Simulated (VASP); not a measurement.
# ZrC (Fm-3m) in VASP: further runs

ZrC is run at these levels: PBEsol; tasks: single point, relaxation of cell and atoms.

Program: VASP 6.6.1. These are calculated values, not measurements. Logs are shortened: lines on timing, memory, paths and dates and some standing lists are left out, and cuts for length are marked.

## (1) The cell of the first run

Symmetry: Fm-3m, No. 225, cubic system. Conventional cell: a = 4.669 Å, b = 4.669 Å, c = 4.669 Å, α = 90.00°, β = 90.00°, γ = 90.00°. Zr (site symmetry m-3m) has 6 C at 2.33 Å within 3.1 Å. C (site symmetry m-3m) has 6 Zr at 2.33 Å within 3.1 Å.

## (2) Single point, PBEsol

INCAR reads:

```
SYSTEM = ZrC
  PREC = Accurate
  ENCUT = 520
  EDIFF = 1E-7
  ISMEAR = 1
  SIGMA = 0.05
  LREAL = .False.
  LASPH = .True.
  NELM = 100
  ALGO = Normal
  ISIF = 2
  LWAVE = .False.
  LCHARG = .False.
  GGA = PS
  NBANDS = 15
```

KPOINTS reads:

```
regular mesh
0
Gamma
  17 17 17
  0 0 0
```

POSCAR reads:

```
ZrC
1.0
    0.0000000000      2.3345397369      2.3345397369
    2.3345397369      0.0000000000      2.3345397369
    2.3345397369      2.3345397369      0.0000000000
Zr C
1 1
Direct
    0.5000000000      0.5000000000      0.5000000000
    0.0000000000      0.0000000000      0.0000000000
```

Potentials or basis: VASP PAW PBE potentials, release 64 (Zr_sv, C).

Started as:

```console
$ cat potpaw_PBE.64/Zr_sv/POTCAR potpaw_PBE.64/C/POTCAR > POTCAR
$ mpirun -np 1 vasp_std > vasp.out
```

OUTCAR:

```text
SYSTEM = ZrC
   PREC = Accurate
   ENCUT = 520
   EDIFF = 1E-7
   ISMEAR = 1
   LREAL = .False.
   LASPH = .True.
   NELM = 100
   ISIF = 2
   GGA = PS

 ion  position               nearest neighbor table
   1  0.500  0.500  0.500-   2 2.33   2 2.33   2 2.33   2 2.33   2 2.33   2 2.33
   2  0.000  0.000  0.000-   1 2.33   1 2.33   1 2.33   1 2.33   1 2.33   1 2.33

  LATTYP: Found a face centered cubic cell.
 ALAT       =     4.6690794738

  Lattice vectors:

 A1 = (   0.0000000000,   2.3345397369,   2.3345397369)
 A2 = (   2.3345397369,   0.0000000000,   2.3345397369)
 A3 = (   2.3345397369,   2.3345397369,   0.0000000000)

Analysis of symmetry for initial positions (statically):
=====================================================================
 Subroutine PRICEL returns:
 Original cell was already a primitive cell.

 Routine SETGRP: Setting up the symmetry group for a
 face centered cubic supercell.

 Subroutine GETGRP returns: Found 48 space group operations
 (whereof 48 operations were pure point group operations)
 out of a pool of 48 trial point group operations.

The static configuration has the point symmetry O_h .

Analysis of symmetry for dynamics (positions and initial velocities):
=====================================================================
 Subroutine PRICEL returns:
 Original cell was already a primitive cell.

 Routine SETGRP: Setting up the symmetry group for a
 face centered cubic supercell.

 Subroutine GETGRP returns: Found 48 space group operations
 (whereof 48 operations were pure point group operations)
 out of a pool of 48 trial point group operations.

The dynamic configuration has the point symmetry O_h .

 Subroutine INISYM returns: Found 48 space group operations
 (whereof 48 operations are pure point group operations),
 and found     1 'primitive' translations

----------------------------------------------------------------------------------------

                                     Primitive cell

  volume of cell :      25.4468

  direct lattice vectors                    reciprocal lattice vectors
     0.000000000  2.334539737  2.334539737    -0.214174979  0.214174979  0.214174979
     2.334539737  0.000000000  2.334539737     0.214174979 -0.214174979  0.214174979
     2.334539737  2.334539737  0.000000000     0.214174979  0.214174979 -0.214174979

  length of vectors
     3.301537758  3.301537758  3.301537758     0.370961946  0.370961946  0.370961946

  position of ions in fractional coordinates (direct lattice)
     0.500000000  0.500000000  0.500000000
     0.000000000  0.000000000  0.000000000

  ion indices of the primitive-cell ions
   primitive index   ion index
                 1           1
                 2           2

----------------------------------------------------------------------------------------

 KPOINTS: regular mesh

Automatic generation of k-mesh.
 Grid dimensions read from file:
 generate k-points for:   17   17   17

 Generating k-lattice:

  Cartesian coordinates                     Fractional coordinates (reciprocal lattice)
    -0.012598528  0.012598528  0.012598528     0.058823529  0.000000000  0.000000000
     0.012598528 -0.012598528  0.012598528     0.000000000  0.058823529  0.000000000
     0.012598528  0.012598528 -0.012598528     0.000000000  0.000000000  0.058823529

  Length of vectors
     0.021821291  0.021821291  0.021821291

  Shift w.r.t. Gamma in fractional coordinates (k-lattice)
     0.000000000  0.000000000  0.000000000

 Subroutine IBZKPT returns following result:
 ===========================================

 Found    165 irreducible k-points:

 Following reciprocal coordinates:
            Coordinates               Weight
  0.000000  0.000000  0.000000      1.000000
  0.058824  0.000000  0.000000      8.000000
  0.117647  0.000000  0.000000      8.000000
  0.176471  0.000000  0.000000      8.000000
  0.235294  0.000000  0.000000      8.000000
  0.294118  0.000000  0.000000      8.000000
[... 16 lines left out ...]
 -0.176471  0.058824  0.000000     24.000000
 -0.117647  0.058824  0.000000     24.000000
 [... further k-points ...]
   k-points           NKPTS =    165   k-points in BZ     NKDIM =    165   number of bands    NBANDS=     15
   number of dos      NEDOS =    301   number of ions     NIONS =      2
   total plane-waves  NPLWV =  21952
   dimension x,y,z NGX =    28 NGY =   28 NGZ =   28
   dimension x,y,z NGXF=    56 NGYF=   56 NGZF=   56
   ions per type =               1   1
   NGX,Y,Z   is equivalent  to a cutoff of  14.10, 14.10, 14.10 a.u.
   NGXF,Y,Z  is equivalent  to a cutoff of  28.20, 28.20, 28.20 a.u.
 SYSTEM =  ZrC
   PREC   = accura    normal or accurate (medium, high low for compatibility)
   ISTART =      0    job   : 0-new  1-cont  2-samecut
   ICHARG =      2    charge: 1-file 2-atom 10-const
   ISPIN  =      1    spin polarized calculation?
   LNONCOLLINEAR =      F non collinear calculations
   LSORBIT =      F    spin-orbit coupling
   LASPH  =      T    aspherical Exc in radial PAW
   ENCUT  =  520.0 eV  38.22 Ry    6.18 a.u.   6.14  6.14  6.14*2*pi/ulx,y,z
   NELM   =    100;   NELMIN=  2; NELMDL= -5     # of ELM steps
   EDIFF  = 0.1E-06   stopping-criterion for ELM
   LREAL  =      F    real-space projection
   EDIFFG = 0.1E-05   stopping-criterion for IOM
   NSW    =      0    number of steps for IOM
   IBRION =     -1    ionic relax: 0-MD 1-quasi-New 2-CG
   NFREE  =      0    steps in history (QN), initial steepest desc. (CG)
   ISIF   =      2    stress and relaxation
   ISYM   =      2    0-nonsym 1-usesym 2-fastsym
   POTIM  = 0.5000    time-step for ionic-motion
   TEBEG  =    0.0;   TEEND  =   0.0 temperature during run
   PSTRESS=    0.0 pullay stress
   NELECT =      16.0000    total number of electrons
   NUPDOWN=      -1.0000    fix difference up-down
   EMIN   =  10.00;   EMAX   =-10.00  energy-range for DOS
   EFERMI =   0.00;   METHOD = LEGACY
   ISMEAR =     1;   SIGMA  =   0.05  broadening in eV -4-tet -1-fermi 0-gaus
   EFERMI_NEDOS =   21; number of points for ismear=-14 and -15
   IALGO  =     38    algorithm
   IMIX   =      4    mixing-type and parameters
     AMIX     =   0.40;   BMIX     =  1.00
     AMIX_MAG =   1.60;   BMIX_MAG =  1.00
  volume/ion in A,a.u.               =      12.72        85.86
  Fermi-wavevector in a.u.,A,eV,Ry     =   1.402502  2.650345 26.762829  1.967012
  Thomas-Fermi vector in A             =   2.525258
   LORBIT       =      0    0 simple, 1 ext, 2 COOP (PROOUT), +10 PAW based schemes
   GGA     = PS    functional components
   LHFCALC =     F    Hartree Fock is set to
   AEXX    =    0.0000 exact exchange contribution
   IVDW    =     0    specifies the selected vdW correction
   LEPSILON=     F    determine dielectric tensor
   LRPA    =     F    only Hartree local field effects (RPA)
 non-spin polarized calculation
 Methfessel and Paxton  Order N= 1 SIGMA  =   0.05
  energy-cutoff  :      520.00
  volume of cell :       25.45
 maximum number of plane-waves:       701
 NGX is ok and might be reduce to    28

 number of electron      16.0000000 magnetization

 Free energy of the ion-electron system (eV)
  ---------------------------------------------------
  ext. energy  EPLUGINS =         0.00000000
  ---------------------------------------------------
  free energy    TOTEN  =       -20.57224997 eV

  energy without entropy =      -20.57208271  energy(sigma->0) =      -20.57219422

 E-fermi :   9.7074     XC(G=0): -12.3791

 val. band max:        9.7051607044   @ k =   0.1176   0.0588   0.0000
 cond. band min:       9.7269784816   @ k =  -0.0588   0.0588   0.0000
 fundamental gap:      0.0218177772
 Fermi energy:         9.7074206631

 k-point     1 :       0.0000    0.0000    0.0000
  band No.  band energies     occupation
      1     -38.1719      2.00000
      2     -15.8991      2.00000
      3     -15.8991      2.00000
      4     -15.8991      2.00000
      5      -1.6266      2.00000
      6      10.6815     -0.00000
      7      10.6815     -0.00000
      8      10.6815     -0.00000
      9      10.7883      0.00000
     10      10.7883      0.00000
     11      10.7883      0.00000
     12      12.5886      0.00000
     13      12.5886      0.00000
     14      17.2493      0.00000
     15      20.1447      0.00000

 k-point     2 :       0.0588    0.0000    0.0000
  band No.  band energies     occupation
      1     -38.1681      2.00000
      2     -15.9334      2.00000
      3     -15.9020      2.00000
      4     -15.9020      2.00000
      5      -1.5437      2.00000
      6       9.9565     -0.00000
      7      10.1597     -0.00000
      8      10.1597     -0.00000
      9      11.0020      0.00000
     10      11.0020      0.00000
     11      11.3302      0.00000
     12      13.0655      0.00000
     13      13.0655      0.00000
     14      17.4209      0.00000
     15      20.3712      0.00000

 k-point     3 :       0.1176    0.0000    0.0000
  band No.  band energies     occupation
      1     -38.1572      2.00000
      2     -16.0304      2.00000
      3     -15.9104      2.00000
      4     -15.9104      2.00000
      5      -1.3030      2.00000
      6       9.0563      2.00000
      7       9.4121      2.00000
      8       9.4121      2.00000
      9      11.2687      0.00000
     10      11.2687      0.00000
     11      11.7512      0.00000
     12      14.0451      0.00000
     13      14.0451      0.00000
     14      17.8744      0.00000
     15      21.0025      0.00000
[... 343 lines left out ...]
 k-point    23 :      -0.1765    0.0588    0.0000
  band No.  band energies     occupation
      1     -38.1316      2.00000
      2     -16.2354      2.00000
      3     -15.9611      2.00000
      4     -15.9160      2.00000
      5      -0.7226      2.00000
      6       7.6573      2.00000
      7       8.2527      2.00000
      8       8.5889      2.00000
      9      11.5471      0.00000
     10      12.0672      0.00000
     11      12.5463      0.00000
     12      14.9179      0.00000
     13      16.2466      0.00000
     14      18.7801      0.00000
     15      22.3363      0.00000

 k-point    24 :      -0.1176    0.0588    0.0000
  band No.  band energies     occupation
      1     -38.1492      2.00000
      2     -16.0875      2.00000
      3     -15.9411      2.00000
      4     -15.9054      2.00000
      5      -1.1274      2.00000
      6       8.5632      2.00000
      7       8.9084      2.00000
      8       9.1790      2.00000
      9      11.1540      0.00000
     10      11.8124      0.00000
     11      12.0774      0.00000
     12      13.8935      0.00000
     13      15.0765      0.00000
     14      18.2164      0.00000
     15      21.4491      0.00000

 [... further k-points ...]
[... 5 lines left out ...]
  --------------------------------------------------------------------------------------
  -------------------------------------------------------------------------------------
  Total        0.0558323      0.0558323      0.0558323      0.0000000      0.0000000      0.0000000
  in kB        3.5153008      3.5153008      3.5153008      0.0000000      0.0000000      0.0000000
  external PRESSURE =       3.5153008 kB  Pullay stress =       0.0000000 kB

 VOLUME and BASIS-vectors are now :
 -----------------------------------------------------------------------------
  energy-cutoff  :      520.00
  volume of cell :       25.45
      direct lattice vectors                 reciprocal lattice vectors
     0.000000000  2.334539737  2.334539737    -0.214174979  0.214174979  0.214174979
     2.334539737  0.000000000  2.334539737     0.214174979 -0.214174979  0.214174979
     2.334539737  2.334539737  0.000000000     0.214174979  0.214174979 -0.214174979

 POSITION                                       TOTAL-FORCE (eV/Angst)
 -----------------------------------------------------------------------------------
      2.33454      2.33454      2.33454         0.000000     -0.000000     -0.000000
      0.00000      0.00000      0.00000        -0.000000      0.000000      0.000000
 -----------------------------------------------------------------------------------
    total drift:                                0.000000      0.000000      0.000000

  FREE ENERGIE OF THE ION-ELECTRON SYSTEM (eV)
  ---------------------------------------------------
  free  energy   TOTEN  =       -20.5722499713 eV

  energy  without entropy=      -20.5720827127  energy(sigma->0) =      -20.57219422
```

Wall time 34 s (1 thread of Intel Xeon 6975P-C (Granite Rapids), shared host); peak memory 0.2 GiB.

What came out:

```yaml
Free_energy: -20.5722 eV
Pressure: 0.4 GPa
Band_gap_on_the_k_mesh: zero (bands 8 and 9 overlap by 1.33 eV)
```

Caveat: the PAW data sets were made with another functional, which shifts forces and pressure a little.

## (3) Relaxation of cell and atoms, PBEsol

This run uses another cell than the first one, of 13.23 Å³/atom.

INCAR reads:

```
SYSTEM = ZrC
ALGO = Normal ; EDIFF = 1E-6
EDIFFG = -0.03 ; ENCUT = 600
GGA = PS ; IBRION = 2
ISIF = 3 ; ISMEAR = 1
LASPH = .TRUE. ; LCHARG = .FALSE.
LREAL = .FALSE. ; LWAVE = .FALSE.
NELM = 60 ; NSW = 80
PREC = Accurate ; SIGMA = 0.05
```

KPOINTS reads:

```
k-points
0
G
  17 17 17
  0 0 0
```

POSCAR reads:

```
ZrC
1.0
    0.0000000000      2.3650000000      2.3650000000
    2.3650000000      0.0000000000      2.3650000000
    2.3650000000      2.3650000000      0.0000000000
Zr C
1 1
Direct
    0.5000000000      0.5000000000      0.5000000000
    0.0000000000      0.0000000000      0.0000000000
```

Potentials or basis: VASP PAW PBE potentials, release 64 (Zr_sv, C).

Started as:

```console
$ cat potpaw_PBE.64/Zr_sv/POTCAR potpaw_PBE.64/C/POTCAR > POTCAR
$ mpirun -np 1 vasp_std > vasp.out
```

Run time: 67 s. Hardware: 1 thread of Intel Xeon 6975P-C (Granite Rapids), shared host; peak memory 0.22 GiB.

It converged, with:

* Free energy: -20.5741 eV
* Relaxed volume: 12.75 Å³/atom
* Relaxed cell: a = 3.304 Å, b = 3.304 Å, c = 3.304 Å, α = 60.00°, β = 60.00°, γ = 60.00°
* Space group after relaxing (to 0.1 Å): Fm-3m (No. 225)
* Energy gained by relaxing: 13.0 meV/atom
* Ionic steps: 3
* Pressure after relaxing: -0.2 GPa
* Band gap on the k mesh: zero (bands 8 and 9 overlap by 1.33 eV)

The path:
```
step  energy change (eV)  largest force (eV/Å)  pressure (GPa)  volume (Å³)
   1              0.0000                0.0000           -8.25        26.46
   2              0.0501                0.0000           16.66        23.93
   3             -0.0260                0.0000           -0.15        25.49
```

Final structure:
```
Zr C
1.0
     0.00000    2.33596    2.33596
     2.33596    0.00000    2.33596
     2.33596    2.33596    0.00000
Zr C
1 1
Direct
  0.50000 0.50000 0.50000
  0.00000 0.00000 0.00000
```

Levels at points of the mesh, in eV from the Fermi level:
```
           k point  band 6  band 7  band 8  band 9  band 10  band 11
(0.00, 0.00, 0.00)    0.97    0.97    0.97    1.08     1.08     1.08
```

Caveat: the PAW data sets were made with another functional, which shifts forces and pressure a little.

The gap in the log of VASP goes by the Fermi energy; the results here count the filled bands.